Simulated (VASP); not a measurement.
# MoSe2 in VASP: further runs

Runs on MoSe2. Level: PBE+D3(BJ). Tasks: single point.

Everything below comes from runs of VASP 6.6.1. Logs are shortened: lines on timing, memory, paths and dates and some standing lists are left out, and cuts for length are marked.

## 1. The cell of the first run

The cell holds a slab with vacuum, 3 atoms: a = 3.195 Å, b = 3.195 Å, c = 32.683 Å, α = 90.00°, β = 90.00°, γ = 120.00°.

## 2. Single point, PBE+D3(BJ)

Contents of INCAR:

```
  PREC = Accurate
  ENCUT = 400
  EDIFF = 1E-6
  ISMEAR = 0
  SIGMA = 0.02
  LREAL = False
  LASPH = True
  NELM = 120
  ALGO = Normal
  ISIF = 2
  LWAVE = False
  LCHARG = False
  LDIPOL = True
  IDIPOL = 3
  DIPOL = 0.5 0.5 0.500
  GGA = PE
  IVDW = 12
  NBANDS = 20
  GGA_COMPAT = False
  NELMDL = -8
```

Contents of KPOINTS:

```
Automatic mesh
0
Gamma
  9 9 1
```

Contents of POSCAR:

```
MoSe2
1.0
    3.1950000000      0.0000000000      0.0000000000
   -1.5975000000      2.7669511651      0.0000000000
    0.0000000000      0.0000000000     32.6832869434
Se Mo
2 1
Direct
    0.3333333333      0.6666666667      0.4514010548
    0.3333333333      0.6666666667      0.5485761035
    0.0000000000      0.0000000000      0.4999876968
```

Potentials or basis: VASP PAW PBE potentials, release 64 (Se, Mo_sv).

Run with:

```sh
$ cat potpaw_PBE.64/Se/POTCAR potpaw_PBE.64/Mo_sv/POTCAR > POTCAR
$ mpirun -np 1 vasp_std > vasp.out
```

OUTCAR:

```text
PREC = Accurate
   ENCUT = 400
   EDIFF = 1E-6
   ISMEAR = 0
   LREAL = False
   LASPH = True
   NELM = 120
   ISIF = 2
   GGA = PE
   IVDW = 12
   NELMDL = -8
 IVDW          = 12

 ion  position               nearest neighbor table
   1  0.333  0.667  0.451-   3 2.43   3 2.43   3 2.43
   2  0.333  0.667  0.549-   3 2.43   3 2.43   3 2.43
   3  0.000  0.000  0.500-   1 2.43   1 2.43   1 2.43   2 2.43   2 2.43   2 2.43

  LATTYP: Found a hexagonal cell.
 ALAT       =     3.1950000000
 C/A-ratio  =    10.2295107804

  Lattice vectors:

 A1 = (   3.1950000000,   0.0000000000,   0.0000000000)
 A2 = (  -1.5975000000,   2.7669511651,   0.0000000000)
 A3 = (   0.0000000000,   0.0000000000,  32.6832869434)

Analysis of symmetry for initial positions (statically):
=====================================================================
 Subroutine PRICEL returns:
 Original cell was already a primitive cell.

 Routine SETGRP: Setting up the symmetry group for a
 hexagonal supercell.

 Subroutine GETGRP returns: Found 12 space group operations
 (whereof  6 operations were pure point group operations)
 out of a pool of 24 trial point group operations.

The static configuration has the point symmetry C_3v.
 The point group associated with its full space group is D_3h.

Analysis of symmetry for dynamics (positions and initial velocities):
=====================================================================
 Subroutine PRICEL returns:
 Original cell was already a primitive cell.

 Routine SETGRP: Setting up the symmetry group for a
 hexagonal supercell.

 Subroutine GETGRP returns: Found 12 space group operations
 (whereof  6 operations were pure point group operations)
 out of a pool of 24 trial point group operations.

The dynamic configuration has the point symmetry C_3v.
 The point group associated with its full space group is D_3h.

 Subroutine INISYM returns: Found 12 space group operations
 (whereof  6 operations are pure point group operations),
 and found     1 'primitive' translations

----------------------------------------------------------------------------------------

                                     Primitive cell

  volume of cell :     288.9336

  direct lattice vectors                    reciprocal lattice vectors
     3.195000000  0.000000000  0.000000000     0.312989045  0.180704310  0.000000000
    -1.597500000  2.766951165  0.000000000     0.000000000  0.361408619  0.000000000
     0.000000000  0.000000000 32.683286943     0.000000000  0.000000000  0.030596678

  length of vectors
     3.195000000  3.195000000 32.683286943     0.361408619  0.361408619  0.030596678

  position of ions in fractional coordinates (direct lattice)
     0.333333333  0.666666667  0.451401055
     0.333333333  0.666666667  0.548576103
     0.000000000  0.000000000  0.499987697

  ion indices of the primitive-cell ions
   primitive index   ion index
                 1           1
                 2           2
                 3           3

----------------------------------------------------------------------------------------

 KPOINTS: Automatic mesh

Automatic generation of k-mesh.
 Grid dimensions read from file:
 generate k-points for:    9    9    1

 Generating k-lattice:

  Cartesian coordinates                     Fractional coordinates (reciprocal lattice)
     0.034776561  0.020078257  0.000000000     0.111111111 -0.000000000  0.000000000
     0.000000000  0.040156513  0.000000000     0.000000000  0.111111111  0.000000000
     0.000000000  0.000000000  0.030596678     0.000000000  0.000000000  1.000000000

  Length of vectors
     0.040156513  0.040156513  0.030596678

  Shift w.r.t. Gamma in fractional coordinates (k-lattice)
     0.000000000  0.000000000  0.000000000

 Subroutine IBZKPT returns following result:
 ===========================================

 Found     12 irreducible k-points:

 Following reciprocal coordinates:
            Coordinates               Weight
  0.000000  0.000000  0.000000      1.000000
  0.111111  0.000000  0.000000      6.000000
  0.222222  0.000000  0.000000      6.000000
  0.333333  0.000000  0.000000      6.000000
  0.444444  0.000000  0.000000      6.000000
  0.111111  0.111111  0.000000      6.000000
  0.222222  0.111111  0.000000     12.000000
  0.333333  0.111111  0.000000     12.000000
  0.444444  0.111111  0.000000      6.000000
  0.222222  0.222222  0.000000      6.000000
  0.333333  0.222222  0.000000     12.000000
  0.333333  0.333333  0.000000      2.000000
   k-points           NKPTS =     12   k-points in BZ     NKDIM =     12   number of bands    NBANDS=     20
   number of dos      NEDOS =    301   number of ions     NIONS =      3
   total plane-waves  NPLWV = 124416
   dimension x,y,z NGX =    24 NGY =   24 NGZ =  216
   dimension x,y,z NGXF=    48 NGYF=   48 NGZF=  432
   ions per type =               2   1
   NGX,Y,Z   is equivalent  to a cutoff of  12.49, 12.49, 10.99 a.u.
   NGXF,Y,Z  is equivalent  to a cutoff of  24.98, 24.98, 21.97 a.u.
 SYSTEM =  unknown system
   PREC   = accura    normal or accurate (medium, high low for compatibility)
   ISTART =      0    job   : 0-new  1-cont  2-samecut
   ICHARG =      2    charge: 1-file 2-atom 10-const
   ISPIN  =      1    spin polarized calculation?
   LNONCOLLINEAR =      F non collinear calculations
   LSORBIT =      F    spin-orbit coupling
   LASPH  =      T    aspherical Exc in radial PAW
   ENCUT  =  400.0 eV  29.40 Ry    5.42 a.u.   5.21  5.21 53.30*2*pi/ulx,y,z
   NELM   =    120;   NELMIN=  2; NELMDL= -8     # of ELM steps
   EDIFF  = 0.1E-05   stopping-criterion for ELM
   LREAL  =      F    real-space projection
   EDIFFG = 0.1E-04   stopping-criterion for IOM
   NSW    =      0    number of steps for IOM
   IBRION =     -1    ionic relax: 0-MD 1-quasi-New 2-CG
   NFREE  =      0    steps in history (QN), initial steepest desc. (CG)
   ISIF   =      2    stress and relaxation
   ISYM   =      2    0-nonsym 1-usesym 2-fastsym
   POTIM  = 0.5000    time-step for ionic-motion
   TEBEG  =    0.0;   TEEND  =   0.0 temperature during run
   PSTRESS=    0.0 pullay stress
   NELECT =      26.0000    total number of electrons
   NUPDOWN=      -1.0000    fix difference up-down
   EMIN   =  10.00;   EMAX   =-10.00  energy-range for DOS
   EFERMI =   0.00;   METHOD = LEGACY
   ISMEAR =     0;   SIGMA  =   0.02  broadening in eV -4-tet -1-fermi 0-gaus
   EFERMI_NEDOS =   21; number of points for ismear=-14 and -15
   IALGO  =     38    algorithm
   IMIX   =      4    mixing-type and parameters
     AMIX     =   0.40;   BMIX     =  1.00
     AMIX_MAG =   1.60;   BMIX_MAG =  1.00
  volume/ion in A,a.u.               =      96.31       649.94
  Fermi-wavevector in a.u.,A,eV,Ry     =   0.733612  1.386326  7.322478  0.538187
  Thomas-Fermi vector in A             =   1.826363
   LORBIT       =      0    0 simple, 1 ext, 2 COOP (PROOUT), +10 PAW based schemes
   GGA     = PE    functional components
   LHFCALC =     F    Hartree Fock is set to
   AEXX    =    0.0000 exact exchange contribution
   IVDW    =    12    specifies the selected vdW correction
   LEPSILON=     F    determine dielectric tensor
   LRPA    =     F    only Hartree local field effects (RPA)
 non-spin polarized calculation
 Gauss-broadening in eV      SIGMA  =   0.02
  energy-cutoff  :      400.00
  volume of cell :      288.93
 maximum number of plane-waves:      5281
 NGX is ok and might be reduce to    24
   NGX = 11   NGY = 11   NGZ =107

 dipolmoment           0.000000      0.000000      0.000000 electrons x Angstroem

 number of electron      25.9999999 magnetization

 dipolmoment           0.000000      0.000000     -0.000408 electrons x Angstroem

 Free energy of the ion-electron system (eV)
  ---------------------------------------------------
  ext. energy  EPLUGINS =         0.00000000
  ---------------------------------------------------
  free energy    TOTEN  =       -19.55371728 eV

  energy without entropy =      -19.55371728  energy(sigma->0) =      -19.55371728

 E-fermi :  -2.9388     XC(G=0):  -2.4914

 val. band max:       -3.0290774157   @ k =   0.3333   0.3333   0.0000
 cond. band min:      -1.3502996108   @ k =   0.3333   0.3333   0.0000
 fundamental gap:      1.6787778049
 Fermi energy:        -2.9388148478

 k-point     1 :       0.0000    0.0000    0.0000
  band No.  band energies     occupation
      1     -63.6240      2.00000
      2     -37.8970      2.00000
      3     -37.6192      2.00000
      4     -37.6192      2.00000
      5     -17.8170      2.00000
      6     -16.4786      2.00000
[... 12 lines left out ...]
     19       1.9943      0.00000
     20       2.4067      0.00000

 k-point     2 :       0.1111    0.0000    0.0000
  band No.  band energies     occupation
      1     -63.6195      2.00000
      2     -37.8867      2.00000
      3     -37.6656      2.00000
      4     -37.6295      2.00000
      5     -17.6190      2.00000
      6     -16.3856      2.00000
[... 12 lines left out ...]
     19       2.2449      0.00000
     20       2.6555      0.00000

 k-point     3 :       0.2222    0.0000    0.0000
  band No.  band energies     occupation
      1     -63.6081      2.00000
      2     -37.8605      2.00000
      3     -37.7816      2.00000
      4     -37.6555      2.00000
      5     -17.0747      2.00000
      6     -16.1306      2.00000
[... 12 lines left out ...]
     19       2.9553      0.00000
     20       3.3771      0.00000

 k-point     4 :       0.3333    0.0000    0.0000
  band No.  band energies     occupation
      1     -63.5951      2.00000
      2     -37.9109      2.00000
      3     -37.8305      2.00000
      4     -37.6851      2.00000
      5     -16.3468      2.00000
      6     -15.7968      2.00000
[... 153 lines left out ...]
 k-point    11 :       0.3333    0.2222    0.0000
  band No.  band energies     occupation
      1     -63.5829      2.00000
      2     -37.9487      2.00000
      3     -37.8023      2.00000
      4     -37.7967      2.00000
      5     -15.5269      2.00000
      6     -15.3986      2.00000
[... 12 lines left out ...]
     19       5.2963      0.00000
     20       5.6589      0.00000

 k-point    12 :       0.3333    0.3333    0.0000
  band No.  band energies     occupation
      1     -63.5807      2.00000
      2     -37.9144      2.00000
      3     -37.8588      2.00000
      4     -37.7972      2.00000
      5     -15.3632      2.00000
      6     -15.3087      2.00000
[... 12 lines left out ...]
     19       4.2401      0.00000
     20       6.2496      0.00000

------------------------ aborting loop because EDIFF is reached ----------------------------------------

 vacuum level on the upper side and lower side of the slab       (xc-potential included)        -0.146        -0.137

 Edisp (eV)   -1.12253

 E8    (eV) :    -0.5165

  FORCE on cell =-STRESS in cart. coord.  units (eV):
  Direction    XX          YY          ZZ          XY          YZ          ZX
  --------------------------------------------------------------------------------------
  -------------------------------------------------------------------------------------
  Total       5.23621     5.23621     7.48598     0.00000     0.00000     0.00000
  in kB      29.03553    29.03553    41.51082     0.00000     0.00000     0.00000
  external pressure =       33.19 kB  Pullay stress =        0.00 kB

 VOLUME and BASIS-vectors are now :
 -----------------------------------------------------------------------------
  energy-cutoff  :      400.00
  volume of cell :      288.93
      direct lattice vectors                 reciprocal lattice vectors
     3.195000000  0.000000000  0.000000000     0.312989045  0.180704310  0.000000000
    -1.597500000  2.766951165  0.000000000     0.000000000  0.361408619  0.000000000
     0.000000000  0.000000000 32.683286943     0.000000000  0.000000000  0.030596678

 POSITION                                       TOTAL-FORCE (eV/Angst)
 -----------------------------------------------------------------------------------
     -0.00000      1.84463     14.75327        -0.000000     -0.000000     -2.396962
     -0.00000      1.84463     17.92927        -0.000000      0.000000      2.396962
      0.00000      0.00000     16.34124         0.000000      0.000000     -0.000000
 -----------------------------------------------------------------------------------
    total drift:                                0.000000     -0.000000     -0.048522

  FREE ENERGIE OF THE ION-ELECTRON SYSTEM (eV)
  ---------------------------------------------------
  free  energy   TOTEN  =       -20.6762472221 eV

  energy  without entropy=      -20.6762472221  energy(sigma->0) =      -20.67624722

 vacuum level on the upper side and lower side of the slab         2.278         2.287
```

Run time: 2.6 min. Hardware: 1 thread of Intel Xeon 8259CL, shared host; peak memory 0.35 GiB.

What came out:

- Free energy: -20.6762 eV
- Largest force: 2.397 eV/Å
- Band gap on the k mesh: 1.68 eV
- Dispersion energy per atom: -0.374 eV

Forces in eV/Å, atoms in the order of the input:
```
Se   0.000  0.000 -2.397
Se   0.000  0.000  2.397
Mo   0.000  0.000  0.000
```

(Part 1 of 2 ends here.)
